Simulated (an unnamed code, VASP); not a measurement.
GaN: VASP beside the unnamed code

```xyz
2
Lattice="3.1787 0.0000 0.0000 -1.5893 2.7528 0.0000 0.0000 0.0000 21.4000" Properties=species:S:1:pos:R:3 pbc="T T T"
Ga    0.0000    1.8352   13.8259
N     0.0000    0.0000   13.8541
```

Alike in both runs: task single point; functional PBEsol; dispersion D3(BJ); k mesh 12 × 12 × 1; occupations gaussian, width 0.04 eV; no spin polarisation.

|  | VASP | unnamed code |
| --- | --- | --- |
| version | VASP 6.6.1 | unnamed code |
| potentials or method | VASP PAW PBE potentials, release 64 (Ga_d, N), cutoff 520 eV | scalar-relativistic, plane waves, PAW |
| valence electrons in the cell | 18 | 18 |

```csv
,VASP,unnamed code,unnamed code less VASP
gap on the k mesh at the Fermi level (eV),2.36,2.35,-0.006
least direct gap on the mesh (eV),2.60,2.59,-0.013
rms of the force components (eV/Å),0.062,0.060,-0.0019
```

VASP's potentials were made for PBE, not for PBEsol, and the unnamed code warns of the same on its side. Atom by atom the forces differ by 0.002 eV/Å (rms over components). The unnamed code's warnings: xc potential rough in thin density.

How long it took:

- unnamed code: 4.6 s of wall time on 2 threads of an Intel Xeon Platinum 8259CL (Skylake/Cascade Lake), started by `dft run input.yaml --threads 2 --pin off --max-ram 5120MiB --backend cpu --events-out ev --progress --plain --runs-dir out`.

Each time is that of a single run on a shared host, so it is rough. A time includes anything else that the run computed. The unnamed code was a development build. These times show the scale of the cost.
